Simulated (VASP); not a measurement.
Wanted: the native input for a VASP 6.6.1 run.

```yaml
Task: single point
Functional: PBEsol
Potentials_or_basis: VASP PAW PBE potentials, release 64 (Mn_pv, S)
Cutoff: 520 eV
k_mesh: 14 × 14 × 14
Occupations: gaussian, width 0.1 eV
Spin: collinear spin, ferromagnetic start
Starting_moments: "[4.04, 0.0] μB"
Dipole_correction: no
Further_INCAR_settings: ALGO = Normal; EDIFF = 1e-06; NBANDS = 20
```

The structure of MnS lies in POSCAR:

```
MnS
1.0
    0.0000000000      2.4687616166      2.4687616166
    2.4687616166      0.0000000000      2.4687616166
    2.4687616166      2.4687616166      0.0000000000
Mn S
1 1
Direct
    0.0000000000      0.0000000000      0.0000000000
    0.5000000000      0.5000000000      0.5000000000
```

These files were run (other wordings do the same):

INCAR

```
PREC = Accurate
ENCUT = 520
EDIFF = 1E-6
ISMEAR = 0
SIGMA = 0.1
LREAL = False
LASPH = True
NELM = 150
ALGO = Normal
ISIF = 2
LWAVE = False
LCHARG = False
ISPIN = 2
MAGMOM = 4.04 0
LORBIT = 11
LMAXMIX = 4
GGA = PS
NBANDS = 20
```

KPOINTS

```
Automatic mesh
0
Gamma
  14 14 14
```

Potentials or basis: VASP PAW PBE potentials, release 64 (Mn_pv, S).

Command:

```console
$ cat potpaw_PBE.64/Mn_pv/POTCAR potpaw_PBE.64/S/POTCAR > POTCAR
$ mpirun -np 1 vasp_std > vasp.out
```

Results of the run:

The pressure is 0.3 GPa and the net moment is 4.11 μB per cell. The site moments are Mn +3.79; S +0.06 μB and the valence electrons inside the program's atomic spheres are Mn 11.50; S 3.72.

Caveat: the PAW data sets were made with another functional, which shifts forces and pressure a little; a cell with one magnetic atom can't hold antiferromagnetic order, which such compounds often take.

Wall time 71 s on 1 thread of Intel(R) Xeon(R) 6975P-C (Granite Rapids), with other jobs on the host, peak memory 0.24 GiB.
